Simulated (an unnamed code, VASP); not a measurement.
**W in VASP and in the unnamed code**

```
W
1.0
     0.00000   -3.18356    0.00000
    -3.18356    0.00000    0.00000
     0.00000    0.00000   -3.18356
W
2
Cartesian
  -1.6071 -1.4814 -1.5538
  0.0153 -0.1104 -0.0379
```

Change from the starting cell: all atoms moved at random, sigma 0.1 Å a component; relaxed back.

Alike in both runs: task relaxation of cell and atoms; functional PBE; k mesh 10 × 10 × 10; occupations gaussian, width 0.15 eV; no spin polarisation.

|  | VASP | unnamed code |
| --- | --- | --- |
| version | VASP 6.6.1 | unnamed code |
| potentials or method | VASP PAW PBE potentials, release 64 (W_sv) | scalar-relativistic, plane waves, PAW |
| plane-wave cutoff (eV) | 600 | 420 |
| valence electrons in the cell | 28 | 28 |

|  | VASP | unnamed code | unnamed code less VASP |
| --- | --- | --- | --- |
| gap on the k mesh at the Fermi level, each at its own relaxed structure (eV) | none | none | - |
| relaxed volume (Å³/atom) | 16.17 | 16.14 | -0.032 |
| relaxed length of the cell vector where the two differ most in proportion (Å) | 3.186 | 3.184 | -0.0024 |

A gap of «none» marks a metal or a gap that the smearing closes.

Spin-orbit coupling is off throughout.

Time and hardware:

|  | VASP | unnamed code |
| --- | --- | --- |
| wall time | not given | 5.5 min |
| run on | 1 core | 1 thread |
| processor | Intel Xeon 8259CL | AMD EPYC (Zen 3) |
| launch command | `mpirun -np 1 vasp_std > vasp.out` | `dft run input.yaml --threads 1 --pin off --max-ram 2560MiB --backend cpu --events-out ev --progress --plain --runs-dir out` |

Each time is that of a single run on a shared host, so it is rough. The unnamed code's time covers its whole relaxation, of 7 steps. The unnamed code was a development build.
